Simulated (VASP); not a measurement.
Crystal: Ba2Hf2O.

```xyz
5
Lattice="4.3327 0.0000 0.0000 -2.1664 3.7522 0.0000 0.0000 0.0000 8.3866" Properties=species:S:1:pos:R:3 pbc="T T T"
Ba    0.0000    0.0000    1.6363
Ba    0.0000    0.0000    6.7503
Hf    0.0000    2.5015    4.6202
Hf    2.1664    1.2507    3.7663
O     0.0000    0.0000    4.1933
```

The cell was generated, and may not be a known phase.

| Property | Result |
| --- | --- |
| Program | VASP 6.6.1 |
| Task | relaxation of cell and atoms |
| Functional | PBE |
| Potentials or basis | VASP PAW PBE potentials, release 64 (Ba_sv, Hf_pv, O) |
| Cutoff | 600 eV |
| k mesh | 6 × 6 × 2 |
| Occupations | gaussian, width 0.1 eV |
| Spin | no spin polarisation |

At the start: pressure 10.1 GPa; volume 27.27 Å³/atom.

**Question.** How do energy, volume and symmetry change on relaxing?

**Answer.** Over 43 steps the energy falls by 763.2 meV/atom and the volume is 26.27 Å³/atom (-3.7 %); space group P-3m1 (No. 164, to 0.1 Å) before and after.

Step by step:
```
step  energy change (eV)  largest force (eV/Å)  pressure (GPa)  volume (Å³)
   1              0.0000                1.1168           10.08       136.34
   3             -0.9081                0.6719           -0.50       166.26
   5             -1.6303                0.3495           -1.23       168.02
   7             -1.8042                2.0267           -1.61       167.16
   9             -2.1405                2.1508           -1.60       164.87
  11             -1.4526                1.0097            2.16       142.47
  13             -2.7287                1.6690           -0.82       156.49
  15             -2.9854                0.8468            0.96       152.24
  17             -3.0880                0.4575           -2.04       158.07
  19             -3.2197                0.4498           -1.68       154.94
  21             -3.6414                0.7828            0.41       141.05
  23             -3.6301                0.9705            1.48       138.12
  25             -3.6427                1.1023            2.28       134.26
  27             -3.7299                0.2424            0.36       133.39
  29             -3.7941                0.1341           -0.29       134.69
  31             -3.8020                0.1157           -0.59       135.29
  33             -3.8073                0.1802            0.17       133.15
  35             -3.8123                0.0828           -0.11       132.52
  37             -3.8138                0.0762            0.29       131.10
  39             -3.8151                0.0460            0.15       131.01
  41             -3.8153                0.0533            0.07       130.95
  43             -3.8162                0.0289           -0.02       131.35
```

Final structure:
```
Ba Hf O
1.0
     3.53600    0.00000    0.00000
    -1.76800    3.06227    0.00000
     0.00000    0.00000   12.13018
Ba Hf O
2 2 1
Direct
  0.00000 0.00000 0.15530
  0.00000 0.00000 0.84470
  0.33333 0.66667 0.59059
  0.66667 0.33333 0.40941
  0.00000 0.00000 0.50000
```

Caveat: the k points lie up to 0.34 Å⁻¹ apart in the final cell; a cell axis changed by over 15 % at a fixed basis, so the end point is rough.

Cost: the PBE cell relaxation behind this (5 atoms in its input) took 46 min of wall time on one MPI rank of Intel Xeon 6975P-C (Granite Rapids). Launch command: `mpirun -np 1 vasp_std > vasp.out`. The host was shared with other jobs.
